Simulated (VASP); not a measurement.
A run of VASP 6.6.1 is set up as follows.

Contents of INCAR:

```
SYSTEM = SiO2
  ALGO = Normal
  DIPOL = 0.5 0.5 0.500
  EDIFF = 1E-7
  EDIFFG = -0.01
  ENCUT = 520
  GGA = PE
  GGA_COMPAT = .FALSE.
  IBRION = 2
  IDIPOL = 3
  ISIF = 2
  ISMEAR = 0
  IVDW = 12
  LASPH = .TRUE.
  LCHARG = .FALSE.
  LDIPOL = .TRUE.
  LREAL = .FALSE.
  LWAVE = .FALSE.
  NELM = 120
  NELMDL = -8
  NELMIN = 4
  NSW = 70
  PREC = Accurate
  SIGMA = 0.02
```

The input KPOINTS:

```
k-points
0
G
  12 12 1
  0 0 0
```

The input POSCAR:

```
SiO2
1.0
    2.6885339057      0.0000000000      0.0000000000
   -1.3442669528      2.3283386613      0.0000000000
    0.0000000000      0.0000000000     39.9409046016
Si O
2 4
Selective dynamics
Direct
    0.0000000000      0.0000000000      0.4357146990  F F T
    0.6666666667      0.3333333333      0.5642853010  F F T
    0.3333333333      0.6666666667      0.4586889677  T T T
    0.6666666667      0.3333333333      0.4127404303  T T T
    0.0000000000      0.0000000000      0.5872595697  T T T
    0.3333333333      0.6666666667      0.5413110323  T T T
```

Potentials or basis: VASP PAW PBE potentials, release 64 (Si, O).

The run is started by

```console
$ cat potpaw_PBE.64/Si/POTCAR potpaw_PBE.64/O/POTCAR > POTCAR
$ mpirun -np 1 vasp_std > vasp.out
```

Problem. What does it give for the band gap on the k mesh?

Solution. 6.43 eV (least direct gap 6.91 eV).

Problem. What does it give for the dispersion energy per atom?

Solution. -0.150 eV.

Problem. Predict the energy gained by relaxing.

Solution. 0.7 meV/atom.

Final structure:
```
Si O
1.0
     2.68853    0.00000    0.00000
    -1.34427    2.32834    0.00000
     0.00000    0.00000   39.94090
Si O
2 4
Direct
  0.00000 0.00000 0.43816
  0.66667 0.33333 0.56184
  0.33333 0.66667 0.46111
  0.66667 0.33333 0.41518
  0.00000 0.00000 0.58482
  0.33333 0.66667 0.53889
```

Timing: the PBE+D3(BJ) relaxation behind this (6 atoms in its input) took 47 min on one MPI rank of Intel Xeon 8259CL. The host was shared with other jobs.
